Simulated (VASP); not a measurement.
# RaBr2 (P-3m1) in VASP: a series of runs, part 2 of 2

VASP 6.6.1. Earlier steps stand in the parts before.

## 3. Single point, PBE, non-collinear spin, zero start, spin-orbit coupling (63.43 Å³/atom)

This run uses another cell than the first one, of 63.43 Å³/atom.

Input file INCAR:

```
PREC = Accurate
ENCUT = 520
EDIFF = 1E-6
ISMEAR = 0
SIGMA = 0.05
LREAL = False
LASPH = True
NELM = 150
ALGO = Normal
ISIF = 2
LWAVE = False
LCHARG = False
MAGMOM = 0 0 0 0 0 0 0 0 0
LORBIT = 11
LSORBIT = True
GGA_COMPAT = False
LORBMOM = True
GGA = PE
NBANDS = 37
```

Input file KPOINTS:

```
Automatic mesh
0
Gamma
  6 6 4
```

Input file POSCAR:

```
RaBr2
1.0
    5.1330315934      0.0000000000      0.0000000000
   -2.5665157967      4.4453357583      0.0000000000
    0.0000000000      0.0000000000      8.3389900078
Ra Br
1 2
Direct
    0.0000000000      0.0000000000      0.0000000000
    0.3333333333      0.6666666667      0.1838207495
    0.6666666667      0.3333333333      0.8161792505
```

Potentials or basis: VASP PAW PBE potentials, release 64 (Ra_sv, Br).

The run is started by

```console
$ cat potpaw_PBE.64/Ra_sv/POTCAR potpaw_PBE.64/Br/POTCAR > POTCAR
$ mpirun -np 1 vasp_ncl > vasp.out
```

OUTCAR:

```text
PREC = Accurate
   ENCUT = 520
   EDIFF = 1E-6
   ISMEAR = 0
   LREAL = False
   LASPH = True
   NELM = 150
   ISIF = 2
   LORBIT = 11
   LSORBIT = True
   GGA = PE

 ion  position               nearest neighbor table
   1  0.000  0.000  0.000-
   2  0.333  0.667  0.184-
   3  0.667  0.333  0.816-

  LATTYP: Found a hexagonal cell.
 ALAT       =     5.1330315934
 C/A-ratio  =     1.6245740662

  Lattice vectors:

 A1 = (   5.1330315934,   0.0000000000,   0.0000000000)
 A2 = (  -2.5665157967,   4.4453357583,   0.0000000000)
 A3 = (   0.0000000000,   0.0000000000,   8.3389900078)

Analysis of symmetry for initial positions (statically):
=====================================================================
 Subroutine PRICEL returns:
 Original cell was already a primitive cell.

 Routine SETGRP: Setting up the symmetry group for a
 hexagonal supercell.

 Subroutine GETGRP returns: Found 12 space group operations
 (whereof 12 operations were pure point group operations)
 out of a pool of 24 trial point group operations.

The static configuration has the point symmetry D_3d.

Analysis of symmetry for dynamics (positions and initial velocities):
=====================================================================
 Subroutine PRICEL returns:
 Original cell was already a primitive cell.

 Routine SETGRP: Setting up the symmetry group for a
 hexagonal supercell.

 Subroutine GETGRP returns: Found 12 space group operations
 (whereof 12 operations were pure point group operations)
 out of a pool of 24 trial point group operations.

The dynamic configuration has the point symmetry D_3d.

Analysis of structural, dynamic, and magnetic symmetry:
[... 1149 lines left out ...]
            0.000   0.000   0.000   0.000

 orbital moment (y)

 # of ion     p       d       f       tot
 ------------------------------------------------
  1         0.000   0.000   0.000   0.000
  2        -0.000  -0.000   0.000  -0.000
  3        -0.000   0.000   0.000  -0.000
 ------------------------------------------------
           -0.000  -0.000   0.000  -0.000

 orbital moment (z)

 # of ion     p       d       f       tot
 ------------------------------------------------
  1         0.000   0.000  -0.000  -0.000
  2         0.000   0.000   0.000   0.000
  3         0.000   0.000   0.000   0.000
 ------------------------------------------------
            0.000   0.000  -0.000  -0.000

 Spin-Orbit-Coupling matrix elements

 Ion:    1  E_soc:     -2.7321450
 l=   1
     0.0000000    -0.4541195    -0.4544419
    -0.4541195     0.0000000    -0.4541195
    -0.4544419    -0.4541195     0.0000000
 l=   2
     0.0000000    -0.0002689     0.0000000    -0.0002689    -0.0009848
    -0.0002689     0.0000000    -0.0004879    -0.0002896    -0.0002689
     0.0000000    -0.0004879     0.0000000    -0.0004879     0.0000000
    -0.0002689    -0.0002896    -0.0004879     0.0000000    -0.0002689
    -0.0009848    -0.0002689     0.0000000    -0.0002689     0.0000000
 l=   3
     0.0000000    -0.0000067     0.0000000     0.0000000     0.0000000    -0.0000067    -0.0000135
    -0.0000067     0.0000000    -0.0000025     0.0000000    -0.0000025    -0.0000134    -0.0000017
     0.0000000    -0.0000025     0.0000000    -0.0000058    -0.0000005    -0.0000025     0.0000000
     0.0000000     0.0000000    -0.0000058     0.0000000    -0.0000058     0.0000000     0.0000000
[... 29 lines left out ...]
 l=   2
     0.0000000    -0.0000003     0.0000000    -0.0000003    -0.0000021
    -0.0000003     0.0000000    -0.0000003     0.0000006    -0.0000003
     0.0000000    -0.0000003     0.0000000    -0.0000003     0.0000000
    -0.0000003     0.0000006    -0.0000003     0.0000000    -0.0000003
    -0.0000021    -0.0000003     0.0000000    -0.0000003     0.0000000
 l=   3
     0.0000000     0.0000000     0.0000000     0.0000000     0.0000000     0.0000000     0.0000000
     0.0000000     0.0000000     0.0000000     0.0000000     0.0000000     0.0000000     0.0000000
     0.0000000     0.0000000     0.0000000     0.0000000     0.0000000     0.0000000     0.0000000
     0.0000000     0.0000000     0.0000000     0.0000000     0.0000000     0.0000000     0.0000000
     0.0000000     0.0000000     0.0000000     0.0000000     0.0000000     0.0000000     0.0000000
     0.0000000     0.0000000     0.0000000     0.0000000     0.0000000     0.0000000     0.0000000
     0.0000000     0.0000000     0.0000000     0.0000000     0.0000000     0.0000000     0.0000000

 total charge

# of ion       s       p       d       f       tot
--------------------------------------------------
    1        1.977   5.474   0.138   0.032   7.620
    2        1.604   3.285   0.003   0.000   4.892
    3        1.604   3.285   0.003   0.000   4.892
--------------------------------------------------
tot          5.184  12.044   0.145   0.032  17.405

 magnetization (x)

# of ion       s       p       d       f       tot
--------------------------------------------------
    1       -0.000   0.000  -0.000  -0.000  -0.000
    2        0.000   0.000   0.000   0.000   0.000
    3        0.000   0.000   0.000   0.000   0.000
--------------------------------------------------
tot          0.000   0.000  -0.000  -0.000   0.000

 magnetization (y)

# of ion       s       p       d       f       tot
--------------------------------------------------
    1       -0.000   0.000  -0.000   0.000  -0.000
    2        0.000   0.000   0.000   0.000   0.000
    3        0.000  -0.000   0.000   0.000  -0.000
--------------------------------------------------
tot          0.000  -0.000   0.000   0.000  -0.000

 magnetization (z)

# of ion       s       p       d       f       tot
--------------------------------------------------
    1        0.000   0.000   0.000   0.000   0.000
    2        0.000   0.000   0.000   0.000   0.000
    3        0.000   0.000   0.000   0.000   0.000
--------------------------------------------------
tot          0.000   0.000   0.000   0.000   0.000
```

Run time: 4.4 min. Hardware: 1 thread of AMD EPYC 9R45 (Zen 5), shared host; peak memory 0.82 GiB.

What came out:

* Free energy: -12.3749 eV
* Pressure: 0.0 GPa
* Largest force: 0.009 eV/Å
* Net moment: 0.00 μB per cell
* Valence electrons inside the program's atomic spheres: Ra 7.62; Br 4.89

Forces in eV/Å, atoms in the order of the input:
```
Ra   0.000  0.000  0.000
Br   0.000  0.000  0.009
Br   0.000  0.000 -0.009
```

Moments on the atoms (μB; x, y, z):
```
Ra  0.00 0.00 0.00
Br  0.00 0.00 0.00
Br  0.00 0.00 0.00
```

Caveat: this functional lacks dispersion, which binds layers or chains, so the pressure and a relaxed spacing across them are unreliable.
